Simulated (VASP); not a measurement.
# TePdSe (P3m1) in VASP: further runs

TePdSe is run at these levels: LDA; tasks: single point.

All numbers are computed with VASP 6.6.1; they aren't measurements. Logs are shortened: lines on timing, memory, paths and dates and some standing lists are left out, and cuts for length are marked.

**1. The cell of the first run**

Symmetry: P3m1, No. 156, trigonal system. The conventional cell has a = 3.927 Å, b = 3.927 Å, c = 5.029 Å, α = 90.00°, β = 90.00°, γ = 120.00°. Te (site symmetry 3m) has 3 Pd at 2.66 Å and 6 Se at 3.28 to 3.50 Å within 3.5 Å. Within 3.4 Å of Pd (site symmetry 3m) lie 3 Se at 2.60 Å and 3 Te at 2.66 Å. Se (site symmetry 3m) has 3 Pd at 2.60 Å and 6 Te at 3.28 to 3.50 Å within 3.5 Å.

**2. Single point, LDA**

The input, INCAR:

```
PREC = Accurate ; ENCUT = 500
EDIFF = 1E-6 ; ISMEAR = 1
SIGMA = 0.5 ; LREAL = False
LASPH = True ; NELM = 120
ALGO = Normal ; ISIF = 2
LWAVE = False ; LCHARG = False
NBANDS = 18 ; GGA_COMPAT = False
```

The input, KPOINTS:

```
Automatic mesh
0
Gamma
  10 10 7
```

The input, POSCAR:

```
TePdSe
1.0
    3.9274420000      0.0000000000      0.0000000000
   -1.9637210000      3.4012650000      0.0000000000
    0.0000000000      0.0000000000      5.0288940000
Te Pd Se
1 1 1
Direct
    0.0000000000      0.0000000000      0.7305490000
    0.3333333333      0.6666666667      0.0089110000
    0.6666666667      0.3333333333      0.2605410000
```

Potentials or basis: VASP PAW LDA potentials, release 64 (Te, Pd, Se).

Run with:

```
cat potpaw_LDA.64/Te/POTCAR potpaw_LDA.64/Pd/POTCAR potpaw_LDA.64/Se/POTCAR > POTCAR
mpirun -np 1 vasp_std > vasp.out
```

OUTCAR:

```text
PREC = Accurate
   ENCUT = 500
   EDIFF = 1E-6
   ISMEAR = 1
   LREAL = False
   LASPH = True
   NELM = 120
   ISIF = 2

 ion  position               nearest neighbor table
   1  0.000  0.000  0.731-   2 2.66   2 2.66   2 2.66
   2  0.333  0.667  0.009-   3 2.60   3 2.60   3 2.60   1 2.66   1 2.66   1 2.66
   3  0.667  0.333  0.261-   2 2.60   2 2.60   2 2.60

  LATTYP: Found a hexagonal cell.
 ALAT       =     3.9274420000
 C/A-ratio  =     1.2804502269

  Lattice vectors:

 A1 = (   3.9274420000,   0.0000000000,   0.0000000000)
 A2 = (  -1.9637210000,   3.4012650000,   0.0000000000)
 A3 = (   0.0000000000,   0.0000000000,   5.0288940000)

Analysis of symmetry for initial positions (statically):
=====================================================================
 Subroutine PRICEL returns:
 Original cell was already a primitive cell.

 Routine SETGRP: Setting up the symmetry group for a
 hexagonal supercell.

 Subroutine GETGRP returns: Found  6 space group operations
 (whereof  6 operations were pure point group operations)
 out of a pool of 24 trial point group operations.

The static configuration has the point symmetry C_3v.

Analysis of symmetry for dynamics (positions and initial velocities):
=====================================================================
 Subroutine PRICEL returns:
 Original cell was already a primitive cell.

 Routine SETGRP: Setting up the symmetry group for a
 hexagonal supercell.

 Subroutine GETGRP returns: Found  6 space group operations
 (whereof  6 operations were pure point group operations)
 out of a pool of 24 trial point group operations.

The dynamic configuration has the point symmetry C_3v.

 Subroutine INISYM returns: Found  6 space group operations
 (whereof  6 operations are pure point group operations),
 and found     1 'primitive' translations

----------------------------------------------------------------------------------------

                                     Primitive cell

  volume of cell :      67.1773

  direct lattice vectors                    reciprocal lattice vectors
     3.927442000  0.000000000  0.000000000     0.254618655  0.147004129  0.000000000
    -1.963721000  3.401265000  0.000000000     0.000000000  0.294008259  0.000000000
     0.000000000  0.000000000  5.028894000     0.000000000  0.000000000  0.198850881

  length of vectors
     3.927442000  3.927442395  5.028894000     0.294008288  0.294008259  0.198850881

  position of ions in fractional coordinates (direct lattice)
     0.000000000  0.000000000  0.730549000
     0.333333333  0.666666667  0.008911000
     0.666666667  0.333333333  0.260541000

  ion indices of the primitive-cell ions
   primitive index   ion index
                 1           1
                 2           2
                 3           3

----------------------------------------------------------------------------------------

 KPOINTS: Automatic mesh

Automatic generation of k-mesh.
 Grid dimensions read from file:
 generate k-points for:   10   10    7

 Generating k-lattice:

  Cartesian coordinates                     Fractional coordinates (reciprocal lattice)
     0.025461866  0.014700413  0.000000000     0.100000000  0.000000000  0.000000000
     0.000000000  0.029400826  0.000000000     0.000000000  0.100000000  0.000000000
     0.000000000  0.000000000  0.028407269     0.000000000  0.000000000  0.142857143

  Length of vectors
     0.029400829  0.029400826  0.028407269

  Shift w.r.t. Gamma in fractional coordinates (k-lattice)
     0.000000000  0.000000000  0.000000000

 Subroutine IBZKPT returns following result:
 ===========================================

 Found     80 irreducible k-points:

 Following reciprocal coordinates:
            Coordinates               Weight
  0.000000  0.000000  0.000000      1.000000
  0.100000 -0.000000  0.000000      6.000000
  0.200000 -0.000000  0.000000      6.000000
  0.300000 -0.000000  0.000000      6.000000
  0.400000 -0.000000  0.000000      6.000000
  0.500000 -0.000000  0.000000      3.000000
[... 16 lines left out ...]
  0.000000  0.400000  0.142857      6.000000
  0.500000 -0.000000  0.142857      6.000000
 [... further k-points ...]
   k-points           NKPTS =     80   k-points in BZ     NKDIM =     80   number of bands    NBANDS=     18
   number of dos      NEDOS =    301   number of ions     NIONS =      3
   total plane-waves  NPLWV =  36000
   dimension x,y,z NGX =    30 NGY =   30 NGZ =   40
   dimension x,y,z NGXF=    60 NGYF=   60 NGZF=   80
   ions per type =               1   1   1
   NGX,Y,Z   is equivalent  to a cutoff of  12.70, 12.70, 13.22 a.u.
   NGXF,Y,Z  is equivalent  to a cutoff of  25.40, 25.40, 26.45 a.u.
 SYSTEM =  unknown system
   PREC   = accura    normal or accurate (medium, high low for compatibility)
   ISTART =      0    job   : 0-new  1-cont  2-samecut
   ICHARG =      2    charge: 1-file 2-atom 10-const
   ISPIN  =      1    spin polarized calculation?
   LNONCOLLINEAR =      F non collinear calculations
   LSORBIT =      F    spin-orbit coupling
   LASPH  =      T    aspherical Exc in radial PAW
   ENCUT  =  500.0 eV  36.75 Ry    6.06 a.u.   7.16  7.16  9.17*2*pi/ulx,y,z
   NELM   =    120;   NELMIN=  2; NELMDL= -5     # of ELM steps
   EDIFF  = 0.1E-05   stopping-criterion for ELM
   LREAL  =      F    real-space projection
   EDIFFG = 0.1E-04   stopping-criterion for IOM
   NSW    =      0    number of steps for IOM
   IBRION =     -1    ionic relax: 0-MD 1-quasi-New 2-CG
   NFREE  =      0    steps in history (QN), initial steepest desc. (CG)
   ISIF   =      2    stress and relaxation
   ISYM   =      2    0-nonsym 1-usesym 2-fastsym
   POTIM  = 0.5000    time-step for ionic-motion
   TEBEG  =    0.0;   TEEND  =   0.0 temperature during run
   PSTRESS=    0.0 pullay stress
   NELECT =      22.0000    total number of electrons
   NUPDOWN=      -1.0000    fix difference up-down
   EMIN   =  10.00;   EMAX   =-10.00  energy-range for DOS
   EFERMI =   0.00;   METHOD = LEGACY
   ISMEAR =     1;   SIGMA  =   0.50  broadening in eV -4-tet -1-fermi 0-gaus
   EFERMI_NEDOS =   21; number of points for ismear=-14 and -15
   IALGO  =     38    algorithm
   IMIX   =      4    mixing-type and parameters
     AMIX     =   0.40;   BMIX     =  1.00
     AMIX_MAG =   1.60;   BMIX_MAG =  1.00
  volume/ion in A,a.u.               =      22.39       151.11
  Fermi-wavevector in a.u.,A,eV,Ry     =   1.128430  2.132424 17.325052  1.273355
  Thomas-Fermi vector in A             =   2.265120
   LORBIT       =      0    0 simple, 1 ext, 2 COOP (PROOUT), +10 PAW based schemes
   GGA     = CA    functional components
   LHFCALC =     F    Hartree Fock is set to
   AEXX    =    0.0000 exact exchange contribution
   IVDW    =     0    specifies the selected vdW correction
   LEPSILON=     F    determine dielectric tensor
   LRPA    =     F    only Hartree local field effects (RPA)
 non-spin polarized calculation
 Methfessel and Paxton  Order N= 1 SIGMA  =   0.50
  energy-cutoff  :      500.00
  volume of cell :       67.18
 maximum number of plane-waves:      1729
 NGX is ok and might be reduce to    30
   NGX = 15   NGY = 15   NGZ = 19

 number of electron      21.9999998 magnetization

 Free energy of the ion-electron system (eV)
  ---------------------------------------------------
  ext. energy  EPLUGINS =         0.00000000
  ---------------------------------------------------
  free energy    TOTEN  =       -15.51082280 eV

  energy without entropy =      -15.51842093  energy(sigma->0) =      -15.51335551

 E-fermi :   6.9267     XC(G=0): -10.7674

 val. band max:        6.9246439717   @ k =   0.1000  -0.0000   0.1429
 cond. band min:       6.9384664579   @ k =   0.3000   0.3000   0.0000
 fundamental gap:      0.0138224862
 Fermi energy:         6.9267452138

 k-point     1 :       0.0000    0.0000    0.0000
  band No.  band energies     occupation
      1      -7.2864      2.00000
      2      -4.1226      2.00000
      3       0.8812      2.00000
      4       1.8500      2.00000
      5       1.8500      2.00000
      6       3.6504      2.00000
[... 10 lines left out ...]
     17      13.9729     -0.00000
     18      17.0267      0.00000

 k-point     2 :       0.1000   -0.0000    0.0000
  band No.  band energies     occupation
      1      -7.2010      2.00000
      2      -4.1535      2.00000
      3       1.0015      2.00000
      4       1.9019      2.00000
      5       1.9197      2.00000
      6       3.5660      2.00000
[... 10 lines left out ...]
     17      14.2291     -0.00000
     18      16.2551     -0.00000

 k-point     3 :       0.2000   -0.0000    0.0000
  band No.  band energies     occupation
      1      -6.9603      2.00000
      2      -4.2380      2.00000
      3       1.3438      2.00000
      4       2.0448      2.00000
      5       2.1122      2.00000
      6       3.2082      2.00000
[... 10 lines left out ...]
     17      14.7027     -0.00000
     18      15.0726     -0.00000

 k-point     4 :       0.3000   -0.0000    0.0000
  band No.  band energies     occupation
      1      -6.6181      2.00000
      2      -4.3555      2.00000
      3       1.8317      2.00000
      4       2.0993      2.00000
      5       2.2325      2.00000
      6       2.7804      2.00000
[... 375 lines left out ...]
      4       2.3927      2.00000
      5       2.5973      2.00000
      6       3.0811      2.00000
[... 10 lines left out ...]
     17      14.9153     -0.00000
     18      16.1673     -0.00000

 k-point    23 :       0.0000    0.4000    0.1429
  band No.  band energies     occupation
      1      -6.2711      2.00000
      2      -4.4423      2.00000
      3       1.1525      2.00000
      4       1.9486      2.00000
      5       2.2600      2.00000
      6       3.4031      2.00000
[... 10 lines left out ...]
     17      15.1847     -0.00000
     18      16.3225     -0.00000

 k-point    24 :       0.5000   -0.0000    0.1429
  band No.  band energies     occupation
      1      -6.1227      2.00000
      2      -4.5116      2.00000
      3       1.0302      2.00000
      4       2.3414      2.00000
      5       2.3516      2.00000
      6       3.6393      2.00000
[... 10 lines left out ...]
     17      14.9534     -0.00000
     18      17.0870      0.00000

 [... further k-points ...]
[... 5 lines left out ...]
  --------------------------------------------------------------------------------------
  -------------------------------------------------------------------------------------
  Total       -2.1373127     -2.1373133     -2.1787091     -0.0000000      0.0000000      0.0000000
  in kB      -50.9748451    -50.9748588    -51.9621494     -0.0000000      0.0000000      0.0000000
  external PRESSURE =     -51.3039511 kB  Pullay stress =       0.0000000 kB

 VOLUME and BASIS-vectors are now :
 -----------------------------------------------------------------------------
  energy-cutoff  :      500.00
  volume of cell :       67.18
      direct lattice vectors                 reciprocal lattice vectors
     3.927442000  0.000000000  0.000000000     0.254618655  0.147004129  0.000000000
    -1.963721000  3.401265000  0.000000000     0.000000000  0.294008259  0.000000000
     0.000000000  0.000000000  5.028894000     0.000000000  0.000000000  0.198850881

 POSITION                                       TOTAL-FORCE (eV/Angst)
 -----------------------------------------------------------------------------------
      0.00000      0.00000      3.67385         0.000000     -0.000000      0.164289
     -0.00000      2.26751      0.04481        -0.000000     -0.000000      0.048224
      1.96372      1.13375      1.31023         0.000000      0.000000     -0.212513
 -----------------------------------------------------------------------------------
    total drift:                               -0.000000     -0.000001     -0.000130

  FREE ENERGIE OF THE ION-ELECTRON SYSTEM (eV)
  ---------------------------------------------------
  free  energy   TOTEN  =       -15.5108228021 eV

  energy  without entropy=      -15.5184209320  energy(sigma->0) =      -15.51335551
```

Wall time 96 s (1 thread of Intel Xeon 8481C, shared host); peak memory 0.24 GiB.

Results:

```
Free energy            : -15.5108 eV
Pressure               : -5.1 GPa
Largest force          : 0.213 eV/Å
Band gap on the k mesh : zero (bands 11 and 12 overlap by 1.34 eV)
```

Forces in eV/Å, atoms in the order of the input:
```
Te   0.000  0.000  0.164
Pd   0.000  0.000  0.048
Se   0.000  0.000 -0.213
```

Stress tensor (GPa, compression positive):
```
-5.10  0.00  0.00
 0.00 -5.10  0.00
 0.00  0.00 -5.20
```

Caveat: the cell stands under tension; spin-orbit coupling is left out, which moves the levels of the heavy elements.

**3. Single point, LDA**

The input, INCAR:

```
  ALGO = Normal
  EDIFF = 1E-6
  ENCUT = 500
  GGA = CA
  GGA_COMPAT = F
  ISIF = 2
  ISMEAR = 1
  LASPH = T
  LCHARG = T
  LELF = T
  LREAL = F
  LVHAR = T
  LWAVE = F
  NBANDS = 18
  NELM = 120
  PREC = Accurate
  SIGMA = 0.3
```

The input, KPOINTS:

```
k-points
0
Gamma
  10 10 7
```

POSCAR is that of step 2.

Potentials or basis: VASP PAW LDA potentials, release 64 (Te, Pd, Se).

Run with:

```
cat potpaw_LDA.64/Te/POTCAR potpaw_LDA.64/Pd/POTCAR potpaw_LDA.64/Se/POTCAR > POTCAR
mpirun -np 1 vasp_std > vasp.out
```

Wall time 78 s (1 thread of Intel Xeon 8481C, shared host); peak memory 0.24 GiB.

It converged, with:

```
Free energy            : -15.5118 eV
Pressure               : -5.1 GPa
Largest force          : 0.217 eV/Å
Band gap on the k mesh : zero (bands 11 and 12 overlap by 1.34 eV)
```

Forces in eV/Å, atoms in the order of the input:
```
Te   0.000  0.000  0.164
Pd   0.000  0.000  0.053
Se   0.000  0.000 -0.217
```

Levels at points of the mesh, in eV from the Fermi level:
| k point | band 8 | band 9 | band 10 | band 11 | band 12 | band 13 | band 14 | band 15 |
| --- | --- | --- | --- | --- | --- | --- | --- | --- |
| (0.00, 0.00, 0.00) | -2.17 | -0.30 | -0.30 | 0.95 | 0.95 | 1.49 | 3.33 | 5.19 |
| (0.50, 0.00, 0.00) | -3.08 | -2.95 | -2.78 | -2.29 | 0.23 | 2.25 | 4.56 | 6.23 |

Caveat: the cell stands under tension; spin-orbit coupling is left out, which moves the levels of the heavy elements.

[end of part 1 of 2]
